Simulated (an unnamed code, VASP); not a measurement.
**Two plane-wave programs on Si3C2**

```
Si C
1.0
     4.14517    0.00000    0.00000
    -2.07259    3.58982    0.00000
     0.00000    0.00000    5.67014
Si C
3 2
Cartesian
  0.9426 0.0000 0.0000
  -0.4713 0.8163 0.0000
  1.6013 2.7735 0.0000
  0.0000 2.3932 2.8351
  2.0726 1.1966 2.8351
```

Alike in both runs: task relaxation of cell and atoms; functional PBE; k mesh 6 × 6 × 4; occupations gaussian, width 0.1 eV; no spin polarisation.

```csv
,VASP,unnamed code
version,VASP 6.6.1,unnamed code
potentials or method,"VASP PAW PBE potentials, release 64 (Si, C), cutoff 600 eV","scalar-relativistic, plane waves, PAW"
valence electrons in the cell,20,20
```

The unnamed code gave:

- gap on the k mesh at the Fermi level, each at its own relaxed structure (eV): none
- relaxed volume (Å³/atom): 10.83
- relaxed length of the cell vector where the two differ most in proportion (Å): 4.756

Problem. Which values does VASP return?

Solution. gap on the k mesh at the Fermi level, each at its own relaxed structure (eV): none; relaxed volume (Å³/atom): 10.79; relaxed length of the cell vector where the two differ most in proportion (Å): 4.749.

A gap of «none» marks a metal or a gap that the smearing closes.

Noted on VASP's run: the volume moved by over 15 %.

How long it took:

- unnamed code: 104 s of wall time on 1 thread of an Arm Neoverse N1, started by `dft run input.yaml --threads 1 --pin off --max-ram 2560MiB --backend cpu --events-out ev --progress --plain --runs-dir out`.

Each time is that of a single run on a shared host, so it is rough. The unnamed code's time covers its whole relaxation, of 20 steps. The unnamed code was a development build. These times show the scale of the cost.
